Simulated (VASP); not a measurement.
# Na (P6_3/mmc) in VASP: a series of runs, part 2 of 2

VASP 6.6.1. Earlier steps stand in the parts before.

## 4. Electric field gradients, PBEsol (zz strain of +3 %)

INCAR reads:

```
SYSTEM = Na
ALGO     = Normal         ! electronic algorithm
EDIFF    = 1E-8           ! SCF threshold, eV
ENCUT    = 400            ! plane-wave cutoff, eV
GGA      = PS             ! functional
GGA_COMPAT= .FALSE.      
ISIF     = 2              ! what is computed and relaxed
ISMEAR   = -1             ! smearing method
LASPH    = .TRUE.         ! aspherical terms in the spheres
LCHARG   = .FALSE.        ! write CHGCAR
LEFG     = .TRUE.       
LREAL    = .FALSE.        ! projectors in reciprocal space
LWAVE    = .FALSE.        ! write WAVECAR
NBANDS   = 14             ! bands
NELM     = 120            ! most SCF steps
PREC     = Accurate       ! precision mode
SIGMA    = 0.05           ! smearing width, eV
```

KPOINTS reads:

```
k-points
0
G
  13 13 7
  0 0 0
```

POSCAR reads:

```
Na
1.0
    3.7670009976      0.0000000000      0.0000000000
   -1.8835004988      3.2623185600      0.0000000000
    0.0000000000      0.0000000000      6.3386200000
Na
2
Direct
    0.3333333333      0.6666666667      0.2500000000
    0.6666666667      0.3333333333      0.7500000000
```

Potentials or basis: VASP PAW PBE potentials, release 64 (Na_pv).

Run with:

```sh
cat potpaw_PBE.64/Na_pv/POTCAR > POTCAR
mpirun -np 1 vasp_std > vasp.out
```

OUTCAR:

```text
SYSTEM = Na
   EDIFF = 1E-8
   ENCUT = 400
   GGA = PS
   ISIF = 2
   ISMEAR = -1
   LASPH = .TRUE.
   LREAL = .FALSE.
   NELM = 120
   PREC = Accurate

 ion  position               nearest neighbor table
   1  0.333  0.667  0.250-
   2  0.667  0.333  0.750-

  LATTYP: Found a hexagonal cell.
 ALAT       =     3.7670009976
 C/A-ratio  =     1.6826701145

  Lattice vectors:

 A1 = (   3.7670009976,   0.0000000000,   0.0000000000)
 A2 = (  -1.8835004988,   3.2623185600,   0.0000000000)
 A3 = (   0.0000000000,   0.0000000000,   6.3386200000)

Analysis of symmetry for initial positions (statically):
=====================================================================
 Subroutine PRICEL returns:
 Original cell was already a primitive cell.

 Routine SETGRP: Setting up the symmetry group for a
 hexagonal supercell.

 Subroutine GETGRP returns: Found 24 space group operations
 (whereof 12 operations were pure point group operations)
 out of a pool of 24 trial point group operations.

The static configuration has the point symmetry D_3d.
 The point group associated with its full space group is D_6h.

Analysis of symmetry for dynamics (positions and initial velocities):
=====================================================================
 Subroutine PRICEL returns:
 Original cell was already a primitive cell.

 Routine SETGRP: Setting up the symmetry group for a
 hexagonal supercell.

 Subroutine GETGRP returns: Found 24 space group operations
 (whereof 12 operations were pure point group operations)
[... 553 lines left out ...]
      3     -24.6571      2.00000
      4     -24.6559      2.00000
      5     -24.6522      2.00000
      6     -24.6513      2.00000
      7      -2.5841      2.00000
      8       0.0873      1.67892
      9       2.1914      0.00000
     10       6.9248      0.00000
     11       8.7834      0.00000
     12       8.8087      0.00000
     13       9.3105      0.00000
     14      10.2420      0.00000

 [... further k-points ...]

------------------------ aborting loop because EDIFF is reached ----------------------------------------

  FORCE on cell =-STRESS in cart. coord.  units (eV):
  Direction    XX          YY          ZZ          XY          YZ          ZX
  --------------------------------------------------------------------------------------
  -------------------------------------------------------------------------------------
  Total       -0.2918045     -0.2918045     -0.3867507      0.0000000      0.0000000      0.0000000
  in kB       -6.0018580     -6.0018580     -7.9547192      0.0000000      0.0000000      0.0000000
  external PRESSURE =      -6.6528117 kB  Pullay stress =       0.0000000 kB

 VOLUME and BASIS-vectors are now :
 -----------------------------------------------------------------------------
  energy-cutoff  :      400.00
  volume of cell :       77.90
      direct lattice vectors                 reciprocal lattice vectors
     3.767000998  0.000000000  0.000000000     0.265463163  0.153265229  0.000000000
    -1.883500499  3.262318560  0.000000000     0.000000000  0.306530457  0.000000000
     0.000000000  0.000000000  6.338620000     0.000000000  0.000000000  0.157763046

 POSITION                                       TOTAL-FORCE (eV/Angst)
 -----------------------------------------------------------------------------------
     -0.00000      2.17488      1.58465         0.000000      0.000000     -0.000000
      1.88350      1.08744      4.75396        -0.000000     -0.000000      0.000000
 -----------------------------------------------------------------------------------
    total drift:                               -0.000000      0.000000      0.000000

  FREE ENERGIE OF THE ION-ELECTRON SYSTEM (eV)
  ---------------------------------------------------
  free  energy   TOTEN  =        -2.7926163074 eV

  energy  without entropy=       -2.7854540218  energy(sigma->0) =       -2.78903516

 Electric field gradients (V/A^2)
---------------------------------------------------------------------
 ion       V_xx      V_yy      V_zz      V_xy      V_xz      V_yz
---------------------------------------------------------------------
   1       0.238     0.240    -0.478     0.002     0.000    -0.000
   2       0.238     0.240    -0.478     0.002    -0.000     0.000
---------------------------------------------------------------------

 Electric field gradients after diagonalization (V/A^2)
 (convention: |V_zz| > |V_xx| > |V_yy|)
----------------------------------------------------------------------
 ion       V_xx      V_yy      V_zz     asymmetry (V_yy - V_xx)/ V_zz
----------------------------------------------------------------------
   1       0.241     0.237    -0.478       0.010
   2       0.241     0.237    -0.478       0.010
----------------------------------------------------------------------

           NMR quadrupolar parameters

 Cq : quadrupolar parameter    Cq=e*Q*V_zz/h
 eta: asymmetry parameters     (V_yy - V_xx)/ V_zz
 Q  : nuclear electric quadrupole moment in mb (millibarn)
----------------------------------------------------------------------
 ion       Cq(MHz)       eta       Q (mb)
----------------------------------------------------------------------
   1      -0.001       0.010       1.000
   2      -0.001       0.010       1.000
----------------------------------------------------------------------
```

OSZICAR:

```text
N       E                     dE             d eps       ncg     rms          rms(c)
DAV:   1     0.922444908674E+02    0.92244E+02   -0.68290E+03  2368   0.804E+02
DAV:   2     0.930047332042E+00   -0.91314E+02   -0.90431E+02  2436   0.250E+02
DAV:   3    -0.274545539817E+01   -0.36755E+01   -0.36726E+01  2976   0.590E+01
DAV:   4    -0.279496609031E+01   -0.49511E-01   -0.49509E-01  2610   0.745E+00
DAV:   5    -0.279605682476E+01   -0.10907E-02   -0.10907E-02  2994   0.112E+00    0.316E-01
DAV:   6    -0.279331768745E+01    0.27391E-02   -0.46798E-03  2874   0.104E+00    0.198E-01
DAV:   7    -0.279270577778E+01    0.61191E-03   -0.43270E-03  2964   0.864E-01    0.657E-02
DAV:   8    -0.279261575826E+01    0.90020E-04   -0.46796E-04  2988   0.379E-01    0.492E-03
DAV:   9    -0.279261645906E+01   -0.70080E-06   -0.47242E-06  2874   0.262E-02    0.184E-03
DAV:  10    -0.279261627501E+01    0.18405E-06   -0.41987E-07  3024   0.108E-02    0.247E-04
DAV:  11    -0.279261629689E+01   -0.21880E-07   -0.14414E-08  1680   0.175E-03    0.127E-04
DAV:  12    -0.279261630773E+01   -0.10843E-07   -0.65163E-09  1596   0.133E-03    0.121E-05
DAV:  13    -0.279261630745E+01    0.28126E-09   -0.10981E-09  1410   0.502E-04
   1 F= -.27926163E+01 E0= -.27890352E+01  d E =-.716229E-02
```

Run time: 49 s. Hardware: 1 thread of Intel Xeon 8481C, shared host; peak memory 0.19 GiB.

Results:

```yaml
Free_energy: -2.7926 eV
Pressure: -0.7 GPa
Band_gap_on_the_k_mesh: zero (bands 7 and 8 overlap by 3.37 eV)
Largest_electric_field_gradient_by_atom: Na -0.5 V/Å²
```

Stress tensor (GPa, compression positive):
```
-0.60  0.00  0.00
 0.00 -0.60  0.00
 0.00  0.00 -0.80
```

Electric field gradients, principal values (V/Å²):
| atom | least | middle | greatest (by size) |
| --- | --- | --- | --- |
| 1 Na | 0.237 | 0.241 | -0.478 |
| 2 Na | 0.237 | 0.241 | -0.478 |

Caveat: the cell differs from its parent crystal (zz strain of +3 %); without QUAD_EFG the Cq values of the log hold for a quadrupole moment of 1 mb, not for the nuclei; the PAW data sets were made with another functional, which shifts forces and pressure a little.

## 5. Electric field gradients, PBEsol (zz strain of -3 %)

INCAR reads:

```
SYSTEM = Na
ALGO = Normal
EDIFF = 1E-8
ENCUT = 400
GGA = PS
GGA_COMPAT = .FALSE.
ISIF = 2
ISMEAR = -1
LASPH = .TRUE.
LCHARG = .FALSE.
LEFG = .TRUE.
LREAL = .FALSE.
LWAVE = .FALSE.
NBANDS = 14
NELM = 120
PREC = Accurate
SIGMA = 0.05
```

KPOINTS is that of step 4.

Edit POSCAR of step 4 so:

```diff
@@ -4,3 +4,3 @@
    -1.8835004988      3.2623185600      0.0000000000
-    0.0000000000      0.0000000000      6.3386200000
+    0.0000000000      0.0000000000      5.9693800000
 Na
```

Potentials or basis: VASP PAW PBE potentials, release 64 (Na_pv).

Run with:

```sh
cat potpaw_PBE.64/Na_pv/POTCAR > POTCAR
mpirun -np 1 vasp_std > vasp.out
```

OUTCAR:

```text
SYSTEM = Na
   EDIFF = 1E-8
   ENCUT = 400
   GGA = PS
   ISIF = 2
   ISMEAR = -1
   LASPH = .TRUE.
   LREAL = .FALSE.
   NELM = 120
   PREC = Accurate

 ion  position               nearest neighbor table
   1  0.333  0.667  0.250-
   2  0.667  0.333  0.750-

  LATTYP: Found a hexagonal cell.
 ALAT       =     3.7670009976
 C/A-ratio  =     1.5846504962

  Lattice vectors:

 A1 = (   3.7670009976,   0.0000000000,   0.0000000000)
[... 621 lines left out ...]

  FREE ENERGIE OF THE ION-ELECTRON SYSTEM (eV)
  ---------------------------------------------------
  free  energy   TOTEN  =        -2.7982205529 eV

  energy  without entropy=       -2.7897943267  energy(sigma->0) =       -2.79400744

 Electric field gradients (V/A^2)
---------------------------------------------------------------------
 ion       V_xx      V_yy      V_zz      V_xy      V_xz      V_yz
---------------------------------------------------------------------
   1      -0.084    -0.082     0.166     0.002     0.000    -0.000
   2      -0.084    -0.082     0.166     0.002    -0.000     0.000
---------------------------------------------------------------------

 Electric field gradients after diagonalization (V/A^2)
 (convention: |V_zz| > |V_xx| > |V_yy|)
----------------------------------------------------------------------
 ion       V_xx      V_yy      V_zz     asymmetry (V_yy - V_xx)/ V_zz
----------------------------------------------------------------------
   1      -0.085    -0.081     0.166       0.028
   2      -0.085    -0.081     0.166       0.028
----------------------------------------------------------------------

           NMR quadrupolar parameters

 Cq : quadrupolar parameter    Cq=e*Q*V_zz/h
 eta: asymmetry parameters     (V_yy - V_xx)/ V_zz
 Q  : nuclear electric quadrupole moment in mb (millibarn)
----------------------------------------------------------------------
 ion       Cq(MHz)       eta       Q (mb)
----------------------------------------------------------------------
   1       0.000       0.028       1.000
   2       0.000       0.028       1.000
----------------------------------------------------------------------
```

OSZICAR:

```text
N       E                     dE             d eps       ncg     rms          rms(c)
DAV:   1     0.933504149380E+02    0.93350E+02   -0.68047E+03  2368   0.803E+02
DAV:   2     0.957145706973E+00   -0.92393E+02   -0.91455E+02  2466   0.253E+02
DAV:   3    -0.275180889698E+01   -0.37090E+01   -0.37057E+01  3024   0.595E+01
DAV:   4    -0.280109989969E+01   -0.49291E-01   -0.49290E-01  2622   0.745E+00
DAV:   5    -0.280217555671E+01   -0.10757E-02   -0.10756E-02  3048   0.111E+00    0.324E-01
DAV:   6    -0.279912945680E+01    0.30461E-02   -0.47788E-03  2880   0.106E+00    0.200E-01
DAV:   7    -0.279830976569E+01    0.81969E-03   -0.42983E-03  2964   0.869E-01    0.650E-02
DAV:   8    -0.279822028364E+01    0.89482E-04   -0.45475E-04  2982   0.374E-01    0.452E-03
DAV:   9    -0.279822078722E+01   -0.50358E-06   -0.45047E-06  2886   0.252E-02    0.177E-03
DAV:  10    -0.279822051066E+01    0.27656E-06   -0.26881E-07  2972   0.805E-03    0.211E-04
DAV:  11    -0.279822053776E+01   -0.27101E-07   -0.14302E-08  1782   0.175E-03    0.113E-04
DAV:  12    -0.279822055373E+01   -0.15970E-07   -0.47210E-09  1530   0.115E-03    0.106E-05
DAV:  13    -0.279822055292E+01    0.80649E-09   -0.77794E-10  1506   0.417E-04
   1 F= -.27982206E+01 E0= -.27940074E+01  d E =-.842623E-02
```

stdout:

```text
POSCAR found type information on POSCAR Na
 POSCAR found :  1 types and       2 ions
 scaLAPACK will be used
 -----------------------------------------------------------------------------
|                                                                             |
|                                                                             |
|     You enforced a specific xc type in the INCAR file but a different       |
|     I HOPE YOU KNOW WHAT YOU ARE DOING!                                     |
|                                                                             |
 -----------------------------------------------------------------------------

 LDA part: xc-table for (Slater+PW92), standard interpolation
 POSCAR, INCAR and KPOINTS ok, starting setup
 FFT: planning ... GRIDC
 FFT: planning ... GRID_SOFT
 FFT: planning ... GRID
 WAVECAR not read
 entering main loop
ion   1

ion   2
```

It took 41 s on 1 thread of Intel Xeon 8481C, shared host; peak memory 0.19 GiB.

Results:

```yaml
Free_energy: -2.7982 eV
Pressure: -0.3 GPa
Band_gap_on_the_k_mesh: zero (bands 7 and 8 overlap by 3.29 eV)
Largest_electric_field_gradient_by_atom: Na +0.17 V/Å²
```

Caveat: the cell differs from its parent crystal (zz strain of -3 %); without QUAD_EFG the Cq values of the log hold for a quadrupole moment of 1 mb, not for the nuclei; the PAW data sets were made with another functional, which shifts forces and pressure a little.

## 6. The runs side by side

| cell | gap on the mesh (eV) | pressure (GPa) |
| --- | --- | --- |
| a = 3.767, b = 3.767, c = 6.092 Å, angles 90.0, 90.0, 120.0°, 2 atoms | none | -0.4 |
| a = 3.767, b = 3.767, c = 5.969 Å, angles 90.0, 90.0, 120.0°, 2 atoms | none | -0.3 |
| a = 3.767, b = 3.767, c = 6.339 Å, angles 90.0, 90.0, 120.0°, 2 atoms | none | -0.7 |

Alike in all rows: task electric field gradients; level PBEsol; potentials or basis VASP PAW PBE potentials, release 64 (Na_pv); no spin polarisation; k mesh 13 × 13 × 7; cutoff (eV) 400; smearing fermi-dirac 0.05 eV.

Caveats: the PAW data sets were made with another functional, which shifts forces and pressure a little.

Total energies depend on the potentials used, so only differences within one code and one set of settings carry meaning.
